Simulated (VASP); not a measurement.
Set up this calculation in VASP 6.6.1, as the native input.

```
Task                   : relaxation of the atoms
Functional             : PBEsol
Potentials or basis    : VASP PAW PBE potentials, release 64 (Al, As)
Cutoff                 : 450 eV
k mesh                 : 8 × 8 × 8
Occupations            : gaussian, width 0.02 eV
Spin                   : no spin polarisation
Dipole correction      : no
Further INCAR settings : ALGO = Normal; EDIFF = 1e-07; IBRION = 2; EDIFFG = -0.002; NSW = 60
```

The structure of AlAs (sol2) lies in POSCAR:

```
AlAs
1.0
    0.0226975895      2.8315242887      2.8088266992
    2.8315242887      0.0226975895      2.8088266992
    2.8542218782      2.8542218782      0.0000000000
Al As
1 1
Direct
    0.0000000000      0.0000000000      0.0000000000
    0.2500000000      0.2500000000      0.2500000000
```

This cell differs from its parent crystal: strained cell.

These files were run (other wordings do the same):

INCAR

```
ALGO = Normal
EDIFF = 1E-7
EDIFFG = -0.002
ENCUT = 450
GGA = PS
GGA_COMPAT = False
IBRION = 2
ISIF = 2
ISMEAR = 0
LASPH = True
LCHARG = False
LREAL = False
LWAVE = False
NELM = 120
NELMIN = 4
NSW = 60
PREC = Accurate
SIGMA = 0.02
```

KPOINTS

```
k-points
0
Gamma
  8 8 8
```

Potentials or basis: VASP PAW PBE potentials, release 64 (Al, As).

Launch:

```bash
$ cat potpaw_PBE.64/Al/POTCAR potpaw_PBE.64/As/POTCAR > POTCAR
$ mpirun -np 1 vasp_std > vasp.out
```

Results of the run:

The energy gained by relaxing is 0.5 meV/atom. The ionic steps are 3, the pressure after relaxing is 1.3 GPa and the band gap on the k mesh is 1.21 eV, indirect (least direct gap 1.97 eV).

Caveat: the cell differs from its parent crystal (strained cell); the PAW data sets were made with another functional, which shifts forces and pressure a little.

Wall time 56 s on 1 thread of Intel Xeon 8259CL, with other jobs on the host, peak memory 0.17 GiB.
